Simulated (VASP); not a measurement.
# Si (Fd-3m) in VASP: single point with HSE06

Aim: the single point of Si with HSE06.

All numbers are computed with VASP 6.6.1; they aren't measurements. Logs are shortened: lines on timing, memory, paths and dates and some standing lists are left out, and cuts for length are marked.

**1. The cell of the first run**

It takes space group Fd-3m (No. 227, cubic). The conventional cell has a = 5.433 Å, b = 5.433 Å, c = 5.433 Å, α = 90.00°, β = 90.00°, γ = 90.00°. Si (site symmetry -43m) has 4 Si at 2.35 Å within 3.1 Å.

**2. Single point, HSE06**

Input file POSCAR:

```
Si
1.0
    0.0000000000      2.7167315409      2.7167315409
    2.7167315409      0.0000000000      2.7167315409
    2.7167315409      2.7167315409      0.0000000000
Si
2
Direct
    0.0000000000      0.0000000000      0.0000000000
    0.2500000000      0.2500000000      0.2500000000
```

Input file INCAR.step1:

```
ALGO = Normal
EDIFF = 1E-5
ENCUT = 400
GGA = PE
GGA_COMPAT = False
ISIF = 2
ISMEAR = 0
LASPH = True
LCHARG = False
LREAL = False
LWAVE = True
NBANDS = 11
NELM = 120
PREC = Accurate
SIGMA = 0.01
```

Input file INCAR.step2:

```
ALGO = Normal
EDIFF = 1E-6
ENCUT = 400
GGA = PE
GGA_COMPAT = False
HFSCREEN = 0.2079
ISIF = 2
ISMEAR = 0
ISTART = 1
LASPH = True
LCHARG = False
LHFCALC = True
LREAL = False
LWAVE = False
NBANDS = 11
NELM = 120
PREC = Accurate
PRECFOCK = Normal
SIGMA = 0.01
```

Input file KPOINTS:

```
k-points
0
Gamma
  6 6 6
```

Potentials or basis: VASP PAW PBE potentials, release 64 (Si).

Run with:

```bash
cat potpaw_PBE.64/Si/POTCAR > POTCAR
cp INCAR.step1 INCAR
mpirun -np 1 vasp_std > vasp.out
cp INCAR.step2 INCAR
mpirun -np 1 vasp_std > vasp.out
```

OUTCAR:

```text
EDIFF = 1E-6
   ENCUT = 400
   GGA = PE
   HFSCREEN = 0.2079
   ISIF = 2
   ISMEAR = 0
   ISTART = 1
   LASPH = True
   LHFCALC = True
   LREAL = False
   NELM = 120
   PREC = Accurate
   PRECFOCK = Normal

 ion  position               nearest neighbor table
   1  0.000  0.000  0.000-   2 2.35   2 2.35   2 2.35   2 2.35
   2  0.250  0.250  0.250-   1 2.35   1 2.35   1 2.35   1 2.35

  LATTYP: Found a face centered cubic cell.
 ALAT       =     5.4334630818

  Lattice vectors:

 A1 = (   0.0000000000,   2.7167315409,   2.7167315409)
 A2 = (   2.7167315409,   0.0000000000,   2.7167315409)
 A3 = (   2.7167315409,   2.7167315409,   0.0000000000)

Analysis of symmetry for initial positions (statically):
=====================================================================
 Subroutine PRICEL returns:
 Original cell was already a primitive cell.

 Routine SETGRP: Setting up the symmetry group for a
 face centered cubic supercell.

 Subroutine GETGRP returns: Found 48 space group operations
 (whereof 24 operations were pure point group operations)
 out of a pool of 48 trial point group operations.

The static configuration has the point symmetry T_d .
 The point group associated with its full space group is O_h .

Analysis of symmetry for dynamics (positions and initial velocities):
=====================================================================
 Subroutine PRICEL returns:
 Original cell was already a primitive cell.

 Routine SETGRP: Setting up the symmetry group for a
 face centered cubic supercell.

 Subroutine GETGRP returns: Found 48 space group operations
 (whereof 24 operations were pure point group operations)
 out of a pool of 48 trial point group operations.

The dynamic configuration has the point symmetry T_d .
 The point group associated with its full space group is O_h .

 Subroutine INISYM returns: Found 48 space group operations
 (whereof 24 operations are pure point group operations),
 and found     1 'primitive' translations

----------------------------------------------------------------------------------------

                                     Primitive cell

  volume of cell :      40.1024

  direct lattice vectors                    reciprocal lattice vectors
     0.000000000  2.716731541  2.716731541    -0.184044685  0.184044685  0.184044685
     2.716731541  0.000000000  2.716731541     0.184044685 -0.184044685  0.184044685
     2.716731541  2.716731541  0.000000000     0.184044685  0.184044685 -0.184044685

  length of vectors
     3.842038590  3.842038590  3.842038590     0.318774745  0.318774745  0.318774745

  position of ions in fractional coordinates (direct lattice)
     0.000000000  0.000000000  0.000000000
     0.250000000  0.250000000  0.250000000

  ion indices of the primitive-cell ions
   primitive index   ion index
                 1           1
                 2           2

----------------------------------------------------------------------------------------

 KPOINTS: k-points

Automatic generation of k-mesh.
 Grid dimensions read from file:
 generate k-points for:    6    6    6

 Generating k-lattice:

  Cartesian coordinates                     Fractional coordinates (reciprocal lattice)
    -0.030674114  0.030674114  0.030674114     0.166666667  0.000000000  0.000000000
     0.030674114 -0.030674114  0.030674114     0.000000000  0.166666667  0.000000000
     0.030674114  0.030674114 -0.030674114     0.000000000  0.000000000  0.166666667

  Length of vectors
     0.053129124  0.053129124  0.053129124

  Shift w.r.t. Gamma in fractional coordinates (k-lattice)
     0.000000000  0.000000000  0.000000000

 Subroutine IBZKPT returns following result:
 ===========================================

 Found     16 irreducible k-points:

 Following reciprocal coordinates:
            Coordinates               Weight
  0.000000  0.000000  0.000000      1.000000
  0.166667  0.000000  0.000000      8.000000
  0.333333  0.000000  0.000000      8.000000
  0.500000  0.000000  0.000000      4.000000
  0.166667  0.166667  0.000000      6.000000
  0.333333  0.166667  0.000000     24.000000
[... 8 lines left out ...]
 -0.333333  0.333333  0.166667     24.000000
 -0.333333  0.500000  0.166667     12.000000
   k-points           NKPTS =     16   k-points in BZ     NKDIM =    216   number of bands    NBANDS=     11
   number of dos      NEDOS =    301   number of ions     NIONS =      2
   total plane-waves  NPLWV =  21952
   dimension x,y,z NGX =    28 NGY =   28 NGZ =   28
   dimension x,y,z NGXF=    56 NGYF=   56 NGZF=   56
   ions per type =               2
   NGX,Y,Z   is equivalent  to a cutoff of  12.12, 12.12, 12.12 a.u.
   NGXF,Y,Z  is equivalent  to a cutoff of  24.23, 24.23, 24.23 a.u.
 SYSTEM =  unknown system
   PREC   = accura    normal or accurate (medium, high low for compatibility)
   ISTART =      1    job   : 0-new  1-cont  2-samecut
   ICHARG =      0    charge: 1-file 2-atom 10-const
   ISPIN  =      1    spin polarized calculation?
   LNONCOLLINEAR =      F non collinear calculations
   LSORBIT =      F    spin-orbit coupling
   LASPH  =      T    aspherical Exc in radial PAW
   ENCUT  =  400.0 eV  29.40 Ry    5.42 a.u.   6.27  6.27  6.27*2*pi/ulx,y,z
   NELM   =    120;   NELMIN=  2; NELMDL=  0     # of ELM steps
   EDIFF  = 0.1E-05   stopping-criterion for ELM
   LREAL  =      F    real-space projection
   EDIFFG = 0.1E-04   stopping-criterion for IOM
   NSW    =      0    number of steps for IOM
   IBRION =     -1    ionic relax: 0-MD 1-quasi-New 2-CG
   NFREE  =      0    steps in history (QN), initial steepest desc. (CG)
   ISIF   =      2    stress and relaxation
   ISYM   =      3    0-nonsym 1-usesym 2-fastsym
   POTIM  = 0.5000    time-step for ionic-motion
   TEBEG  =    0.0;   TEEND  =   0.0 temperature during run
   PSTRESS=    0.0 pullay stress
   NELECT =       8.0000    total number of electrons
   NUPDOWN=      -1.0000    fix difference up-down
   EMIN   =  10.00;   EMAX   =-10.00  energy-range for DOS
   EFERMI =   0.00;   METHOD = LEGACY
   ISMEAR =     0;   SIGMA  =   0.01  broadening in eV -4-tet -1-fermi 0-gaus
   EFERMI_NEDOS =   21; number of points for ismear=-14 and -15
   IALGO  =     38    algorithm
   IMIX   =      1    mixing-type and parameters
     AMIX     =   0.40;   BMIX     =  1.00
     AMIX_MAG =   1.60;   BMIX_MAG =  1.00
  volume/ion in A,a.u.               =      20.05       135.31
  Fermi-wavevector in a.u.,A,eV,Ry     =   0.956566  1.807647 12.449573  0.915018
  Thomas-Fermi vector in A             =   2.085505
   LORBIT       =      0    0 simple, 1 ext, 2 COOP (PROOUT), +10 PAW based schemes
   GGA     = PE    functional components
   LHFCALC =     T    Hartree Fock is set to
   PRECFOCK=normal    Normal, Fast or Accurate (Low or Medium for compatibility)
   ENCUT4O =  -1.0   cutoff for four orbital integrals eV
   NKREDX  =     1    reduce k-point grid by
   NKREDY  =     1    reduce k-point grid by
   NKREDZ  =     1    reduce k-point grid by
   AEXX    =    0.2500 exact exchange contribution
   HFSCREEN=    0.2079 screening length (either q_TF or 0.3 A-1)
   HFSCREENC=   0.2079 screening length for correlation (either q_TF or 0.3 A-1)
   ENCUTFOCK=  -1.0 apply spherical cutoff to Coloumb kernel
   IVDW    =     0    specifies the selected vdW correction
   LEPSILON=     F    determine dielectric tensor
   LRPA    =     F    only Hartree local field effects (RPA)
 non-spin polarized calculation
 Gauss-broadening in eV      SIGMA  =   0.01
  energy-cutoff  :      400.00
  volume of cell :       40.10
 maximum number of plane-waves:       745
 NGX is ok and might be reduce to    28

 number of electron       8.0000001 magnetization

 Free energy of the ion-electron system (eV)
  ---------------------------------------------------
  ext. energy  EPLUGINS =         0.00000000
  ---------------------------------------------------
  free energy    TOTEN  =       -12.53294369 eV

  energy without entropy =      -12.53294369  energy(sigma->0) =      -12.53294369

 E-fermi :   5.5643     XC(G=0):  -7.8430

 val. band max:        5.4598485611   @ k =   0.0000   0.0000   0.0000
 cond. band min:       6.7550556502   @ k =   0.5000   0.5000   0.0000
 fundamental gap:      1.2952070891
 Fermi energy:         5.5643314050

 k-point     1 :       0.0000    0.0000    0.0000
  band No.  band energies     occupation
      1      -7.8163      2.00000
      2       5.4598      2.00000
      3       5.4598      2.00000
      4       5.4598      2.00000
      5       8.7856      0.00000
      6       8.7856      0.00000
      7       8.7856      0.00000
      8       9.7658      0.00000
      9      14.2461      0.00000
     10      14.2461      0.00000
     11      14.2509      0.00000

 k-point     2 :       0.1667    0.0000    0.0000
  band No.  band energies     occupation
      1      -7.4163      2.00000
      2       2.9049      2.00000
      3       4.9873      2.00000
      4       4.9873      2.00000
      5       8.5675      0.00000
      6       9.4722      0.00000
      7       9.4722      0.00000
      8      11.9024      0.00000
      9      13.5427      0.00000
     10      13.5427      0.00000
     11      15.4713      0.00000

 k-point     3 :       0.3333    0.0000    0.0000
  band No.  band energies     occupation
      1      -6.2894      2.00000
      2      -0.4052      2.00000
      3       4.3765      2.00000
      4       4.3765      2.00000
      5       7.9394      0.00000
      6       9.7842      0.00000
      7       9.7842      0.00000
      8      14.3151      0.00000
      9      14.5176      0.00000
     10      14.5176      0.00000
     11      15.6246      0.00000

 k-point     4 :       0.5000    0.0000    0.0000
  band No.  band energies     occupation
      1      -5.2274      2.00000
      2      -2.2433      2.00000
      3       4.1506      2.00000
      4       4.1506      2.00000
      5       7.6996      0.00000
      6       9.5996      0.00000
      7       9.5996      0.00000
      8      14.0782      0.00000
      9      17.2597      0.00000
     10      17.2597      0.00000
     11      17.9939      0.00000

 k-point     5 :       0.1667    0.1667    0.0000
  band No.  band energies     occupation
      1      -7.2801      2.00000
      2       3.2832      2.00000
      3       4.1901      2.00000
      4       4.1901      2.00000
      5       7.8348      0.00000
      6      10.6419      0.00000
      7      10.6819      0.00000
      8      10.6819      0.00000
      9      13.0831      0.00000
     10      14.8183      0.00000
     11      16.1750      0.00000
[... 99 lines left out ...]
 k-point    13 :       0.5000    0.5000    0.0000
  band No.  band energies     occupation
      1      -3.2016      2.00000
      2      -3.2016      2.00000
      3       2.3306      2.00000
      4       2.3306      2.00000
      5       6.7551      0.00000
      6       6.7551      0.00000
      7      16.9366      0.00000
      8      16.9366      0.00000
      9      17.6889      0.00000
     10      17.6889      0.00000
     11      19.3013      0.00000

 k-point    14 :       0.5000    0.3333    0.1667
  band No.  band energies     occupation
      1      -5.2736      2.00000
      2      -0.7621      2.00000
      3       1.5910      2.00000
      4       2.9860      2.00000
      5       9.0435      0.00000
      6       9.9328      0.00000
      7      10.5864      0.00000
      8      13.6100      0.00000
      9      15.6223      0.00000
     10      16.6002      0.00000
     11      19.7711      0.00000

 k-point    15 :      -0.3333    0.3333    0.1667
  band No.  band energies     occupation
      1      -4.1750      2.00000
      2      -2.1072      2.00000
      3       1.1005      2.00000
      4       2.4741      2.00000
      5       9.5443      0.00000
      6       9.8367      0.00000
      7      12.5111      0.00000
      8      13.0384      0.00000
      9      14.1342      0.00000
     10      17.8653      0.00000
     11      18.7212      0.00000

 k-point    16 :      -0.3333    0.5000    0.1667
  band No.  band energies     occupation
      1      -3.0675      2.00000
      2      -3.0675      2.00000
      3       1.5003      2.00000
      4       1.5003      2.00000
      5       8.9209      0.00000
      6       8.9209      0.00000
      7      13.2733      0.00000
      8      13.2733      0.00000
      9      17.3476      0.00000
     10      17.3476      0.00000
     11      19.7745      0.00000

------------------------ aborting loop because EDIFF is reached ----------------------------------------

  FORCE on cell =-STRESS in cart. coord.  units (eV):
  Direction    XX          YY          ZZ          XY          YZ          ZX
  --------------------------------------------------------------------------------------
  -------------------------------------------------------------------------------------
  Total        0.0126804      0.0126804      0.0126804     -0.0000000      0.0000000     -0.0000000
  in kB        0.5066102      0.5066102      0.5066102     -0.0000000      0.0000000     -0.0000000
  external PRESSURE =       0.5066102 kB  Pullay stress =       0.0000000 kB

 VOLUME and BASIS-vectors are now :
 -----------------------------------------------------------------------------
  energy-cutoff  :      400.00
  volume of cell :       40.10
      direct lattice vectors                 reciprocal lattice vectors
     0.000000000  2.716731541  2.716731541    -0.184044685  0.184044685  0.184044685
     2.716731541  0.000000000  2.716731541     0.184044685 -0.184044685  0.184044685
     2.716731541  2.716731541  0.000000000     0.184044685  0.184044685 -0.184044685

 POSITION                                       TOTAL-FORCE (eV/Angst)
 -----------------------------------------------------------------------------------
      0.00000      0.00000      0.00000        -0.000000     -0.000000     -0.000000
      1.35837      1.35837      1.35837         0.000000      0.000000      0.000000
 -----------------------------------------------------------------------------------
    total drift:                               -0.000000     -0.000000     -0.000000

  FREE ENERGIE OF THE ION-ELECTRON SYSTEM (eV)
  ---------------------------------------------------
  free  energy   TOTEN  =       -12.5329436928 eV

  energy  without entropy=      -12.5329436928  energy(sigma->0) =      -12.53294369
```

Run time: 11 min. Hardware: 1 thread of Intel Xeon (Emerald Rapids), shared host; peak memory 0.25 GiB.

What came out:

- Free energy: -12.5329 eV
- Pressure: 0.1 GPa
- Band gap on the k mesh: 1.30 eV (least direct gap 3.33 eV)

Caveat: the PAW data sets were made with another functional, which shifts forces and pressure a little.
